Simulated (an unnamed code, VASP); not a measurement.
NaCl: VASP beside the unnamed code

```
CELL_PARAMETERS angstrom
0.00000 2.84824 2.84824
2.84824 0.00000 2.84824
2.84824 2.84824 0.00000
ATOMIC_POSITIONS crystal
Na 0.00000 0.00000 0.00000
Cl 0.50000 0.50000 0.50000
```

Alike in both runs: functional PBE; k mesh 8 × 8 × 8; occupations gaussian, width 0.02 eV; no spin polarisation.

The unnamed code relaxed the structure, and its values are those at the end. VASP's run is a single point on that final structure, the one shown.

```csv
,VASP,unnamed code
version,VASP 6.6.1,unnamed code
potentials or method,"VASP PAW PBE potentials, release 64 (Na_pv, Cl), cutoff 500 eV","scalar-relativistic, plane waves, PAW"
valence electrons in the cell,14,16
```

VASP gave:

```
gap on the k mesh at the Fermi level (eV) : 4.99
least direct gap on the mesh (eV)         : 4.99
pressure (GPa)                            : -0.1
```

What did the unnamed code give for the same quantities?

gap on the k mesh at the Fermi level (eV): 4.99; least direct gap on the mesh (eV): 4.99; pressure (GPa): 0.0.

VASP's potentials hold 14 valence electrons a cell and the unnamed code's 16, so a difference there can come from the potentials and not from the codes.

Time and hardware:

|  | VASP | unnamed code |
| --- | --- | --- |
| wall time | not given | 7.2 s |
| run on | 1 core | 1 thread |
| processor | Intel Xeon Platinum 8488C (Sapphire Rapids) | AMD EPYC 7R43 (Zen 3) |
| launch command | `mpirun -np 1 vasp_std > vasp.out` | `dft run input.yaml --threads 1 --pin off --max-ram 2560MiB --backend cpu --events-out ev --progress --plain --runs-dir out` |

Each run was timed once on a host shared with other jobs, which can slow it. The unnamed code's time covers its whole relaxation, of 6 steps. The unnamed code was a development build. These times show the scale of the cost.
